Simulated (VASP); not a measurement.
# LaAl3N2 (I4mm) in VASP: a series of runs

The runs below take LaAl3N2 through single point, with PBE.

All numbers are computed with VASP 6.6.1; they aren't measurements. Logs are shortened: lines on timing, memory, paths and dates and some standing lists are left out, and cuts for length are marked.

## 1. The cell of the first run

The structure is tetragonal, space group I4mm (No. 107). Conventional cell: a = 3.972 Å, b = 3.972 Å, c = 12.526 Å, α = 90.00°, β = 90.00°, γ = 90.00°. Within 3.8 Å of La (site symmetry 4mm) lie 2 N at 2.81 to 3.23 Å and 12 Al at 3.05 to 3.73 Å. Al (site symmetry 2mm) has 4 N at 1.99 to 2.02 Å within 2.6 Å. Within 3.1 Å of Al (site symmetry 4mm) lie 1 N at 2.26 Å and 4 Al at 2.75 Å and 4 La at 3.05 Å. Within 2.6 Å of N (site symmetry 4mm) lie 4 Al at 1.99 Å. Within 2.9 Å of N (site symmetry 4mm) lie 5 Al at 2.02 to 2.26 Å and 1 La at 2.81 Å and 4 N at 2.82 Å.

## 2. Single point, PBE (16.47 Å³/atom)

INCAR

```
SYSTEM = LaAl3N2
  PREC = Accurate
  ENCUT = 600
  EDIFF = 1E-6
  ISMEAR = 0
  SIGMA = 0.1
  LREAL = .False.
  LASPH = .True.
  NELM = 200
  ALGO = Normal
  ISIF = 2
  LWAVE = .False.
  LCHARG = .False.
  GGA = PE
  NBANDS = 24
  GGA_COMPAT = .False.
  LMAXMIX = 6
```

KPOINTS

```
regular mesh
0
Gamma
  12 12 12
  0 0 0
```

POSCAR

```
LaAl3N2
1.0
   -1.9862081011      1.9862081011      6.2631374212
    1.9862081011     -1.9862081011      6.2631374212
    1.9862081011      1.9862081011     -6.2631374212
La Al N
1 3 2
Direct
    0.1317237001      0.1317237001      0.0000000000
    0.8793421538      0.3793421538      0.5000000000
    0.3793421538      0.8793421538      0.5000000000
    0.7274428087      0.7274428087      0.0000000000
    0.3896457219      0.3896457219      0.0000000000
    0.9076202515      0.9076202515      0.0000000000
```

Potentials or basis: VASP PAW PBE potentials, release 64 (La, Al, N).

Launch:

```sh
$ cat potpaw_PBE.64/La/POTCAR potpaw_PBE.64/Al/POTCAR potpaw_PBE.64/N/POTCAR > POTCAR
$ mpirun -np 1 vasp_std > vasp.out
```

OUTCAR:

```text
SYSTEM = LaAl3N2
   PREC = Accurate
   ENCUT = 600
   EDIFF = 1E-6
   ISMEAR = 0
   LREAL = .False.
   LASPH = .True.
   NELM = 200
   ISIF = 2
   GGA = PE

 ion  position               nearest neighbor table
   1  0.132  0.132  0.000-   4 3.05   4 3.05   4 3.05   4 3.05
   2  0.879  0.379  0.500-   5 1.99   5 1.99   6 2.02   6 2.02   4 2.75   4 2.75   3 2.81   3 2.81
                             3 2.81   3 2.81
   3  0.379  0.879  0.500-   5 1.99   5 1.99   6 2.02   6 2.02   4 2.75   4 2.75   2 2.81   2 2.81
                             2 2.81   2 2.81
   4  0.727  0.727  0.000-   6 2.26   2 2.75   3 2.75   2 2.75   3 2.75   1 3.05   1 3.05   1 3.05
                             1 3.05
   5  0.390  0.390  0.000-   2 1.99   3 1.99   3 1.99   2 1.99
   6  0.908  0.908  0.000-   2 2.02   3 2.02   2 2.02   3 2.02   4 2.26

  LATTYP: Found a body centered tetragonal cell.
 ALAT       =     3.9724162022
 C/A-ratio  =     3.1533138032

  Lattice vectors:

 A1 = (  -1.9862081011,   1.9862081011,   6.2631374212)
 A2 = (   1.9862081011,  -1.9862081011,   6.2631374212)
 A3 = (   1.9862081011,   1.9862081011,  -6.2631374212)

Analysis of symmetry for initial positions (statically):
=====================================================================
 Subroutine PRICEL returns:
 Original cell was already a primitive cell.

 Routine SETGRP: Setting up the symmetry group for a
 body centered tetragonal supercell.

 Subroutine GETGRP returns: Found  8 space group operations
 (whereof  8 operations were pure point group operations)
 out of a pool of 16 trial point group operations.

The static configuration has the point symmetry C_4v.

Analysis of symmetry for dynamics (positions and initial velocities):
=====================================================================
 Subroutine PRICEL returns:
 Original cell was already a primitive cell.

 Routine SETGRP: Setting up the symmetry group for a
 body centered tetragonal supercell.

 Subroutine GETGRP returns: Found  8 space group operations
 (whereof  8 operations were pure point group operations)
 out of a pool of 16 trial point group operations.

The dynamic configuration has the point symmetry C_4v.

 Subroutine INISYM returns: Found  8 space group operations
 (whereof  8 operations are pure point group operations),
 and found     1 'primitive' translations

----------------------------------------------------------------------------------------

                                     Primitive cell

  volume of cell :      98.8329

  direct lattice vectors                    reciprocal lattice vectors
    -1.986208101  1.986208101  6.263137421     0.000000000  0.251735958  0.079832194
     1.986208101 -1.986208101  6.263137421     0.251735958  0.000000000  0.079832194
     1.986208101  1.986208101 -6.263137421     0.251735958  0.251735958  0.000000000

  length of vectors
     6.864177707  6.864177707  6.864177707     0.264091219  0.264091219  0.356008407

  position of ions in fractional coordinates (direct lattice)
     0.131723700  0.131723700  0.000000000
     0.879342154  0.379342154  0.500000000
     0.379342154  0.879342154  0.500000000
     0.727442809  0.727442809  0.000000000
     0.389645722  0.389645722  0.000000000
     0.907620251  0.907620251  0.000000000

  ion indices of the primitive-cell ions
   primitive index   ion index
                 1           1
                 2           2
                 3           3
                 4           4
                 5           5
                 6           6

----------------------------------------------------------------------------------------

 KPOINTS: regular mesh

Automatic generation of k-mesh.
 Grid dimensions read from file:
 generate k-points for:   12   12   12

 Generating k-lattice:

  Cartesian coordinates                     Fractional coordinates (reciprocal lattice)
     0.000000000  0.020977997  0.006652683     0.083333333 -0.000000000  0.000000000
     0.020977997  0.000000000  0.006652683    -0.000000000  0.083333333  0.000000000
     0.020977997  0.020977997  0.000000000     0.000000000  0.000000000  0.083333333

  Length of vectors
     0.022007602  0.022007602  0.029667367

  Shift w.r.t. Gamma in fractional coordinates (k-lattice)
     0.000000000  0.000000000  0.000000000

 Subroutine IBZKPT returns following result:
 ===========================================

 Found    163 irreducible k-points:

 Following reciprocal coordinates:
            Coordinates               Weight
  0.000000  0.000000  0.000000      1.000000
  0.083333  0.000000  0.000000      8.000000
  0.166667  0.000000  0.000000      8.000000
  0.250000 -0.000000  0.000000      8.000000
  0.333333  0.000000  0.000000      8.000000
  0.416667  0.000000 -0.000000      8.000000
[... 16 lines left out ...]
  0.500000  0.166667  0.000000     16.000000
 -0.416667  0.166667  0.000000     16.000000
 [... further k-points ...]
   k-points           NKPTS =    163   k-points in BZ     NKDIM =    163   number of bands    NBANDS=     24
   number of dos      NEDOS =    301   number of ions     NIONS =      6
   total plane-waves  NPLWV = 175616
   dimension x,y,z NGX =    56 NGY =   56 NGZ =   56
   dimension x,y,z NGXF=   112 NGYF=  112 NGZF=  112
   ions per type =               1   3   2
   NGX,Y,Z   is equivalent  to a cutoff of  13.56, 13.56, 13.56 a.u.
   NGXF,Y,Z  is equivalent  to a cutoff of  27.13, 27.13, 27.13 a.u.
 SYSTEM =  LaAl3N2
   PREC   = accura    normal or accurate (medium, high low for compatibility)
   ISTART =      0    job   : 0-new  1-cont  2-samecut
   ICHARG =      2    charge: 1-file 2-atom 10-const
   ISPIN  =      1    spin polarized calculation?
   LNONCOLLINEAR =      F non collinear calculations
   LSORBIT =      F    spin-orbit coupling
   LASPH  =      T    aspherical Exc in radial PAW
   ENCUT  =  600.0 eV  44.10 Ry    6.64 a.u.  13.71 13.71 13.71*2*pi/ulx,y,z
   NELM   =    200;   NELMIN=  2; NELMDL= -5     # of ELM steps
   EDIFF  = 0.1E-05   stopping-criterion for ELM
   LREAL  =      F    real-space projection
   EDIFFG = 0.1E-04   stopping-criterion for IOM
   NSW    =      0    number of steps for IOM
   IBRION =     -1    ionic relax: 0-MD 1-quasi-New 2-CG
   NFREE  =      0    steps in history (QN), initial steepest desc. (CG)
   ISIF   =      2    stress and relaxation
   ISYM   =      2    0-nonsym 1-usesym 2-fastsym
   POTIM  = 0.5000    time-step for ionic-motion
   TEBEG  =    0.0;   TEEND  =   0.0 temperature during run
   PSTRESS=    0.0 pullay stress
   NELECT =      30.0000    total number of electrons
   NUPDOWN=      -1.0000    fix difference up-down
   EMIN   =  10.00;   EMAX   =-10.00  energy-range for DOS
   EFERMI =   0.00;   METHOD = LEGACY
   ISMEAR =     0;   SIGMA  =   0.10  broadening in eV -4-tet -1-fermi 0-gaus
   EFERMI_NEDOS =   21; number of points for ismear=-14 and -15
   IALGO  =     38    algorithm
   IMIX   =      4    mixing-type and parameters
     AMIX     =   0.40;   BMIX     =  1.00
     AMIX_MAG =   1.60;   BMIX_MAG =  1.00
  volume/ion in A,a.u.               =      16.47       111.16
  Fermi-wavevector in a.u.,A,eV,Ry     =   1.100225  2.079123 16.469780  1.210495
  Thomas-Fermi vector in A             =   2.236632
   LORBIT       =      0    0 simple, 1 ext, 2 COOP (PROOUT), +10 PAW based schemes
   GGA     = PE    functional components
   LHFCALC =     F    Hartree Fock is set to
   AEXX    =    0.0000 exact exchange contribution
   IVDW    =     0    specifies the selected vdW correction
   LEPSILON=     F    determine dielectric tensor
   LRPA    =     F    only Hartree local field effects (RPA)
 non-spin polarized calculation
 Gauss-broadening in eV      SIGMA  =   0.10
  energy-cutoff  :      600.00
  volume of cell :       98.83
 maximum number of plane-waves:      3332
   NGX = 27   NGY = 27   NGZ = 27

 number of electron      30.0000000 magnetization

 Free energy of the ion-electron system (eV)
  ---------------------------------------------------
  ext. energy  EPLUGINS =         0.00000000
  ---------------------------------------------------
  free energy    TOTEN  =       -35.95702440 eV

  energy without entropy =      -35.94463976  energy(sigma->0) =      -35.95083208

 E-fermi :   7.9816     XC(G=0): -10.1017

 val. band max:        7.9815626181   @ k =   0.2500   0.0833   0.0000
 cond. band min:       7.9869448315   @ k =   0.5000  -0.0000   0.0000
 fundamental gap:      0.0053822134
 Fermi energy:         7.9815787336

 k-point     1 :       0.0000    0.0000    0.0000
  band No.  band energies     occupation
      1     -24.9523      2.00000
      2      -9.1265      2.00000
      3      -8.7571      2.00000
      4      -8.5061      2.00000
      5      -8.5061      2.00000
      6      -5.9520      2.00000
[... 16 lines left out ...]
     23      10.0068      0.00000
     24      10.1688      0.00000

 k-point     2 :       0.0833    0.0000    0.0000
  band No.  band energies     occupation
      1     -24.9499      2.00000
      2      -9.1163      2.00000
      3      -8.7264      2.00000
      4      -8.5383      2.00000
      5      -8.5024      2.00000
      6      -6.0062      2.00000
[... 16 lines left out ...]
     23      10.0316      0.00000
     24      10.1491      0.00000

 k-point     3 :       0.1667    0.0000    0.0000
  band No.  band energies     occupation
      1     -24.9433      2.00000
      2      -9.0890      2.00000
      3      -8.6890      2.00000
      4      -8.5688      2.00000
      5      -8.4925      2.00000
      6      -6.1635      2.00000
[... 16 lines left out ...]
     23      10.0789      0.00000
     24      10.1719      0.00000
[... 514 lines left out ...]
 k-point    23 :       0.5000    0.1667    0.0000
  band No.  band energies     occupation
      1     -24.9076      2.00000
      2      -9.0327      2.00000
      3      -8.9297      2.00000
      4      -8.5806      2.00000
      5      -7.7318      2.00000
      6      -7.1116      2.00000
[... 16 lines left out ...]
     23      10.0008      0.00000
     24      10.0951      0.00000

 k-point    24 :      -0.4167    0.1667    0.0000
  band No.  band energies     occupation
      1     -24.9100      2.00000
      2      -9.0021      2.00000
      3      -8.9141      2.00000
      4      -8.5859      2.00000
      5      -7.9084      2.00000
      6      -6.9535      2.00000
[... 16 lines left out ...]
     23      10.0142      0.00000
     24      10.1103      0.00000

 [... further k-points ...]

------------------------ aborting loop because EDIFF is reached ----------------------------------------

  FORCE on cell =-STRESS in cart. coord.  units (eV):
  Direction    XX          YY          ZZ          XY          YZ          ZX
  --------------------------------------------------------------------------------------
  -------------------------------------------------------------------------------------
  Total       -1.2489835     -1.2489835     -1.2125978      0.0000000      0.0000000      0.0000000
  in kB      -20.2472404    -20.2472404    -19.6573929      0.0000000      0.0000000      0.0000000
  external PRESSURE =     -20.0506246 kB  Pullay stress =       0.0000000 kB

 VOLUME and BASIS-vectors are now :
 -----------------------------------------------------------------------------
  energy-cutoff  :      600.00
  volume of cell :       98.83
      direct lattice vectors                 reciprocal lattice vectors
    -1.986208101  1.986208101  6.263137421     0.000000000  0.251735958  0.079832194
     1.986208101 -1.986208101  6.263137421     0.251735958  0.000000000  0.079832194
     1.986208101  1.986208101 -6.263137421     0.251735958  0.251735958  0.000000000

 POSITION                                       TOTAL-FORCE (eV/Angst)
 -----------------------------------------------------------------------------------
      0.00000      0.00000      1.65001        -0.000000     -0.000000      0.008432
      0.00000      1.98621      4.75174         0.000000      0.000000     -0.000902
      1.98621      0.00000      4.75174         0.000000      0.000000     -0.000902
      0.00000      0.00000      9.11215        -0.000000     -0.000000     -0.005874
      0.00000      0.00000      4.88081         0.000000      0.000000     -0.002749
      0.00000      0.00000     11.36910         0.000000      0.000000      0.001995
 -----------------------------------------------------------------------------------
    total drift:                                0.000000      0.000000      0.000297

  FREE ENERGIE OF THE ION-ELECTRON SYSTEM (eV)
  ---------------------------------------------------
  free  energy   TOTEN  =       -35.9570244011 eV

  energy  without entropy=      -35.9446397574  energy(sigma->0) =      -35.95083208
```

Wall time 16 min (1 thread of Oxide Virtual Turin-like, shared host); peak memory 0.75 GiB.

Results:

| Item | Value |
| --- | --- |
| Free energy | -35.9570 eV |
| Pressure | -2.0 GPa |
| Largest force | 0.008 eV/Å |
| Band gap on the k mesh | zero (bands 15 and 16 overlap by 0.59 eV) |

Forces in eV/Å, atoms in the order of the input:
```
La   0.000  0.000  0.008
Al   0.000  0.000 -0.001
Al   0.000  0.000 -0.001
Al   0.000  0.000 -0.006
N    0.000  0.000 -0.003
N    0.000  0.000  0.002
```

Caveat: spin-orbit coupling is left out, which moves the levels of the heavy elements.

## 3. Single point, PBE (16.95 Å³/atom)

This run uses another cell than the first one, of 16.95 Å³/atom.

INCAR

```
ALGO = Normal ; EDIFF = 1E-6
ENCUT = 600 ; GGA = PE
GGA_COMPAT = F ; ISIF = 2
ISMEAR = 0 ; LASPH = T
LCHARG = F ; LMAXMIX = 6
LREAL = F ; LWAVE = F
NBANDS = 24 ; NELM = 200
PREC = Accurate ; SIGMA = 0.1
```

KPOINTS

```
k-points
0
Gamma
  12 12 12
```

POSCAR

```
LaAl3N2
1.0
   -1.9860327701      1.9860327701      6.4466970040
    1.9860327701     -1.9860327701      6.4466970040
    1.9860327701      1.9860327701     -6.4466970040
La Al N
1 3 2
Direct
    0.1333687573      0.1333687573      0.0000000000
    0.8793610173      0.3793610173      0.5000000000
    0.3793610173      0.8793610173      0.5000000000
    0.7292704527      0.7292704527      0.0000000000
    0.3885669428      0.3885669428      0.0000000000
    0.9051886024      0.9051886024      0.0000000000
```

Potentials or basis: VASP PAW PBE potentials, release 64 (La, Al, N).

Launch:

```sh
$ cat potpaw_PBE.64/La/POTCAR potpaw_PBE.64/Al/POTCAR potpaw_PBE.64/N/POTCAR > POTCAR
$ mpirun -np 1 vasp_std > vasp.out
```

It took 28 min on 1 thread of Oxide Virtual Turin-like, shared host; peak memory 0.8 GiB.

The run converged. Its results:

```
Free energy            : -35.9114 eV
Pressure               : -3.3 GPa
Largest force          : 0.005 eV/Å
Band gap on the k mesh : zero (bands 15 and 16 overlap by 0.54 eV)
```

Forces in eV/Å, atoms in the order of the input:
```
La   0.000  0.000  0.005
Al   0.000  0.000 -0.004
Al   0.000  0.000 -0.004
Al   0.000  0.000  0.005
N    0.000  0.000  0.002
N    0.000  0.000 -0.004
```

Levels at points of the mesh, in eV from the Fermi level:
```
           k point  band 13  band 14  band 15  band 16  band 17  band 18
(0.00, 0.00, 0.00)    -2.67    -1.09    -0.24     0.09     0.88     0.88
(0.50, 0.00, 0.00)    -2.65    -1.77    -0.04     0.07     0.94     1.41
(0.50, 0.50, 0.00)    -2.30    -1.98    -1.85     0.75     1.08     1.57
(0.50, 0.50, 0.50)    -2.38    -1.41    -1.24     0.58     0.58     1.26
```

Caveat: the cell stands under tension; spin-orbit coupling is left out, which moves the levels of the heavy elements.

## 4. Single point, PBE

INCAR

```
PREC     = Accurate       # precision mode
ENCUT    = 600            # plane-wave cutoff, eV
EDIFF    = 1E-6           # SCF threshold, eV
ISMEAR   = 0              # smearing method
SIGMA    = 0.2            # smearing width, eV
LREAL    = False          # projectors in reciprocal space
LASPH    = True           # aspherical terms in the spheres
NELM     = 200            # most SCF steps
ALGO     = Normal         # electronic algorithm
ISIF     = 2              # what is computed and relaxed
LWAVE    = False          # write WAVECAR
LCHARG   = False          # write CHGCAR
GGA      = PE             # functional
NBANDS   = 42             # bands
GGA_COMPAT= False        
LMAXMIX  = 6              # l up to which the mixer works
```

KPOINTS

```
regular mesh
0
Gamma
  6 6 4
```

POSCAR

```
LaAl3N2
1.0
   -3.9711383089      0.0000000000      0.0000000000
    1.9855691544      1.9855691544     -6.0846300632
    0.0000000000     -7.9422766177      0.0000000000
La Al N
2 6 4
Direct
    0.8692882900      0.7385765801      0.9346441450
    0.8692882900      0.7385765801      0.4346441450
    0.6206913442      0.2413826884      0.5603456721
    0.6206913442      0.2413826884      0.0603456721
    0.1206913442      0.2413826884      0.8103456721
    0.1206913442      0.2413826884      0.3103456721
    0.2740173369      0.5480346737      0.6370086684
    0.2740173369      0.5480346737      0.1370086684
    0.6085233260      0.2170466520      0.8042616630
    0.6085233260      0.2170466520      0.3042616630
    0.0916715689      0.1833431377      0.5458357844
    0.0916715689      0.1833431377      0.0458357844
```

Launch:

```sh
$ cat potpaw_PBE.64/La/POTCAR potpaw_PBE.64/Al/POTCAR potpaw_PBE.64/N/POTCAR > POTCAR
$ mpirun -np 1 vasp_std > vasp.out
```

It took 14 min on 1 thread of Oxide Virtual Turin-like, shared host; peak memory 0.57 GiB.

It converged, with:

| Quantity | Value |
| --- | --- |
| Free energy | -71.9837 eV |
| Pressure | -0.2 GPa |
| Largest force | 0.047 eV/Å |
| Band gap on the k mesh | zero (bands 30 and 31 overlap by 0.55 eV) |

Forces in eV/Å, atoms in the order of the input:
```
La   0.000  0.000 -0.047
La   0.000  0.000 -0.047
Al   0.000  0.000  0.031
Al   0.000  0.000  0.031
Al   0.000  0.000  0.011
Al   0.000  0.000  0.011
Al   0.000 -0.001  0.030
Al   0.000 -0.001  0.030
N    0.000  0.001 -0.010
N    0.000  0.001 -0.010
N    0.000  0.000 -0.016
N    0.000  0.000 -0.016
```

Stress tensor (GPa, compression positive):
```
-0.13  0.00  0.00
 0.00 -0.08  0.00
 0.00  0.00 -0.26
```

Levels at points of the mesh, in eV from the Fermi level:
| k point | band 27 | band 28 | band 29 | band 30 | band 31 | band 32 | band 33 | band 34 |
| --- | --- | --- | --- | --- | --- | --- | --- | --- |
| (0.00, 0.00, 0.00) | -1.85 | -1.21 | -0.11 | -0.05 | -0.02 | 0.12 | 0.92 | 0.92 |
| (0.50, 0.00, 0.00) | -2.07 | -1.87 | -1.86 | -0.04 | -0.02 | 0.89 | 0.97 | 1.30 |
| (0.00, 0.50, 0.00) | -1.85 | -1.65 | -1.03 | -0.05 | -0.02 | 0.48 | 0.48 | 0.98 |
| (0.00, 0.00, 0.50) | -1.49 | -1.49 | 0.19 | 0.19 | 0.41 | 0.41 | 0.65 | 0.65 |
| (0.50, 0.00, 0.50) | -1.68 | -1.68 | -1.55 | -1.55 | 0.50 | 0.50 | 1.24 | 1.24 |
| (0.00, 0.50, 0.50) | -1.44 | -1.44 | -0.25 | -0.25 | 0.33 | 0.33 | 0.41 | 0.41 |

Caveat: spin-orbit coupling is left out, which moves the levels of the heavy elements.

## 5. The runs side by side

| cell | k mesh | smearing | gap on the mesh (eV) | pressure (GPa) | largest force (eV/Å) |
| --- | --- | --- | --- | --- | --- |
| a = 6.864 Å, angles 146.4, 146.4, 48.3°, 6 atoms, atomic positions A | 12 × 12 × 12 | gaussian 0.1 eV | none | -2.0 | 0.01 |
| a = 7.032 Å, angles 147.2, 147.2, 47.1°, 6 atoms, atomic positions B | 12 × 12 × 12 | gaussian 0.1 eV | none | -3.3 | 0.01 |
| a = 3.971, b = 6.701, c = 7.942 Å, angles 107.2, 90.0, 107.2°, 12 atoms, atomic positions C | 6 × 6 × 4 | gaussian 0.2 eV | none | -0.2 | 0.05 |

Alike in all rows: task single point; level PBE; potentials or basis VASP PAW PBE potentials, release 64 (La, Al, N); no spin polarisation; cutoff (eV) 600.

Caveats: spin-orbit coupling is left out, which moves the levels of the heavy elements; the cell stands under tension (at least some runs).

Absolute energies hang on the potentials; compare differences alone.

The gap in the log of VASP goes by the Fermi energy; the results here count the filled bands.